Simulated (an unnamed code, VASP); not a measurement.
Two plane-wave programs on AgI

```xyz
2
Lattice="0.0000 3.2365 3.2365 3.2365 0.0000 3.2365 3.2365 3.2365 0.0000" Properties=species:S:1:pos:R:3 pbc="T T T"
Ag    0.0000    0.0000    0.0000
I     4.8548    4.8548    4.8548
```

Alike in both runs: task relaxation of cell and atoms; functional r2SCAN; k mesh 14 × 14 × 14; occupations fermi-dirac, width 0.1 eV; no spin polarisation.

|  | VASP | unnamed code |
| --- | --- | --- |
| version | VASP 6.6.1 | unnamed code |
| potentials or method | VASP PAW PBE potentials, release 64 (Ag, I) | PAW with the unnamed code's default frozen-core files, scalar-relativistic |
| plane-wave cutoff (eV) | 550 | 500 |
| valence electrons in the cell | 18 | 36 |

The unnamed code gave:

- relaxed volume (Å³/atom): 35.57
- relaxed length of the cell vector where the two differ most in proportion (Å): 4.651

Q: Estimate VASP's values.

A: Relaxed volume (Å³/atom): 35.43; relaxed length of the cell vector where the two differ most in proportion (Å): 4.645.

VASP's potentials were made for PBE, not for r2SCAN. VASP's potentials hold 18 valence electrons a cell and the unnamed code's 36, so a difference there can come from the potentials and not from the codes.

Neither program's run includes spin-orbit coupling.

Cost of the runs:

|  | VASP | unnamed code |
| --- | --- | --- |
| wall time | not given | 87 s |
| run on | 1 core | 1 thread |
| processor | virtual AMD Turin | Intel Xeon 6975P-C (Granite Rapids) |
| launch command | `mpirun -np 1 vasp_std > vasp.out` | `dft run input.yaml --threads 1 --pin off --max-ram 3072MiB --backend cpu --events-out ev --progress --plain --runs-dir out` |

Each run was timed once on a shared host, so it is rough. The unnamed code's time covers its whole relaxation, of 4 steps. The unnamed code was a development build.
